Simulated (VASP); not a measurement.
Here is a VASP 6.6.1 calculation.

Contents of INCAR:

```
PREC     = Accurate       # precision mode
ENCUT    = 520            # plane-wave cutoff, eV
EDIFF    = 1E-7           # SCF threshold, eV
ISMEAR   = 0              # smearing method
SIGMA    = 0.1            # smearing width, eV
LREAL    = F              # projectors in reciprocal space
LASPH    = T              # aspherical terms in the spheres
NELM     = 80             # most SCF steps
ALGO     = Normal         # electronic algorithm
ISIF     = 2              # what is computed and relaxed
LWAVE    = F              # write WAVECAR
LCHARG   = F              # write CHGCAR
GGA      = PS             # functional
IBRION   = 2              # ionic algorithm
NSW      = 50             # ionic steps
EDIFFG   = -0.01          # ionic threshold
```

The input KPOINTS:

```
Automatic mesh
0
Gamma
  8 8 8
```

Contents of POSCAR:

```
SiNi
1.0
    4.5556286445      0.0000000000      0.0000000000
    0.0000000000      4.5556286445      0.0000000000
    0.0000000000      0.0000000000      4.5556286445
Si Ni
4 4
Direct
    0.6537930740      0.1537930740      0.3462069260
    0.1537930740      0.3462069260      0.6537930740
    0.3462069260      0.6537930740      0.1537930740
    0.8462069260      0.8462069260      0.8462069260
    0.3516399001      0.8516399001      0.6483600999
    0.8516399001      0.6483600999      0.3516399001
    0.6483600999      0.3516399001      0.8516399001
    0.1483600999      0.1483600999      0.1483600999
```

Potentials or basis: VASP PAW PBE potentials, release 64 (Si, Ni).

Command:

```console
$ cat potpaw_PBE.64/Si/POTCAR potpaw_PBE.64/Ni/POTCAR > POTCAR
$ mpirun -np 1 vasp_std > vasp.out
```

**Question.** What does it give for the energy gained by relaxing?

**Answer.** 0.0 meV/atom.

**Question.** Estimate the band gap on the k mesh.

**Answer.** Zero (bands 28 and 29 overlap by 1.13 eV).

Step by step:
| step | energy change (eV) | largest force (eV/Å) | pressure (GPa) |
| --- | --- | --- | --- |
| 1 | 0.0000 | 0.0205 | -9.98 |
| 2 | -0.0001 | 0.0176 | -9.97 |
| 3 | -0.0003 | 0.0101 | -9.92 |
| 4 | -0.0003 | 0.0101 | -9.93 |
| 5 | -0.0003 | 0.0049 | -9.94 |

Caveat: the PAW data sets were made with another functional, which shifts forces and pressure a little. Spin polarisation is off, so any magnetic state and its effect on volume and gap are missing.

The PBEsol relaxation behind this (8 atoms in its input) needed 3.7 min on one MPI rank of Intel Xeon Platinum 8559C (Emerald Rapids). The host was shared with other jobs, which can slow a run.
